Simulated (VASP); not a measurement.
ScGa2N3, 6 atoms in the cell. The structure is trigonal, space group R3m (No. 160). Conventional cell: a = 4.904 Å, b = 4.904 Å, c = 12.246 Å, α = 90.00°, β = 90.00°, γ = 120.00°. Sc (site symmetry 3m) has 3 N at 2.36 Å and 6 Ga at 2.83 to 2.87 Å within 3.1 Å. Ga (site symmetry 3m) has 9 N at 2.71 to 2.99 Å and 3 Sc at 2.83 Å and 3 Ga at 2.88 Å within 3.6 Å. Ga (site symmetry 3m) has 6 N at 2.39 to 2.60 Å and 3 Sc at 2.87 Å and 3 Ga at 2.88 Å within 3.2 Å. Within 3.0 Å of N (site symmetry m) lie 4 N at 2.24 to 2.67 Å and 1 Sc at 2.36 Å and 5 Ga at 2.39 to 2.99 Å. The cell was generated, and may not be a known phase.

```yaml
Program: VASP 6.6.1
Task: relaxation of cell and atoms
Functional: PBE
Potentials_or_basis: VASP PAW PBE potentials, release 64 (Sc_sv, Ga_d, N)
Cutoff: 600 eV
k_mesh: 3 × 3 × 3
Occupations: gaussian, width 0.15 eV
Spin: no spin polarisation
Dipole_correction: no
Further_INCAR_settings: ALGO = Normal; EDIFF = 1e-07; IBRION = 2; EDIFFG = -0.08; NSW = 36; ISIF = 3
```

Potentials or basis: VASP PAW PBE potentials, release 64 (Sc_sv, Ga_d, N).

Launch:

```console
$ cat potpaw_PBE.64/Sc_sv/POTCAR potpaw_PBE.64/Ga_d/POTCAR potpaw_PBE.64/N/POTCAR > POTCAR
$ mpirun -np 1 vasp_std > vasp.out
```

Hardware: 1 thread of Intel Xeon 8481C (shared host).

Q: How long does it take, and how much memory?

A: It took 6.6 min on 1 thread of Intel Xeon 8481C (shared host), peak memory 0.27 GiB. Counts: scf iterations 274, k points 6, ion steps 23.
